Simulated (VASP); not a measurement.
**Mn: single point with BLYP**

Mn:

```
CELL_PARAMETERS angstrom
0.00000 2.50757 2.50757
2.50757 0.00000 2.50757
2.50757 2.50757 0.00000
ATOMIC_POSITIONS crystal
Mn 0.12500 0.12500 0.12500
Mn 0.87500 0.87500 0.87500
```

This isn't the form of Mn at room conditions, which is a 58-atom cubic cell.

```
Program             : VASP 6.6.1
Task                : single point
Functional          : BLYP
Potentials or basis : VASP PAW PBE potentials, release 64 (Mn_pv)
Cutoff              : 520 eV
k mesh              : 12 × 12 × 12
Occupations         : fermi-dirac, width 0.05 eV
Spin                : collinear spin, antiferromagnetic start
Starting moments    : [-1.53, 1.53] μB
```

| Item | Value |
| --- | --- |
| Pressure | 8.2 GPa |
| Band gap on the k mesh | zero (filled and empty bands overlap) |
| Net moment | 0.00 μB per cell |
| Site moments | Mn -1.67, +1.67 μB |
| Valence electrons inside the program's atomic spheres | Mn 12.02 |

Levels at points of the mesh, in eV from the Fermi level:
Spin up:
```tsv
k point	band 10	band 11	band 12	band 13	band 14	band 15	band 16	band 17
(0.00, 0.00, 0.00)	-2.17	-2.17	-2.17	0.19	0.19	0.19	1.97	1.97
(0.50, 0.00, 0.00)	-2.32	-2.15	-2.15	-0.74	0.81	0.81	1.68	1.68
(0.50, 0.50, 0.00)	-2.07	-1.10	-1.05	-0.82	0.57	1.83	1.83	2.81
```
Spin down:
| k point | band 11 | band 12 | band 13 | band 14 | band 15 | band 16 |
| --- | --- | --- | --- | --- | --- | --- |
| (0.00, 0.00, 0.00) | -2.17 | -2.17 | 0.19 | 0.19 | 0.19 | 1.97 |
| (0.50, 0.00, 0.00) | -2.15 | -2.15 | -0.74 | 0.81 | 0.81 | 1.68 |
| (0.50, 0.50, 0.00) | -1.10 | -1.05 | -0.82 | 0.57 | 1.83 | 1.83 |

Run time: 62 s on 1 thread of Intel(R) Xeon(R) 6975P-C (Granite Rapids), on a shared host, peak memory 0.22 GiB.

Caveat: the cell stands under pressure; the antiferromagnetic order is the one typed at the start, and another may lie lower; the PAW data sets were made with another functional, which shifts forces and pressure a little.
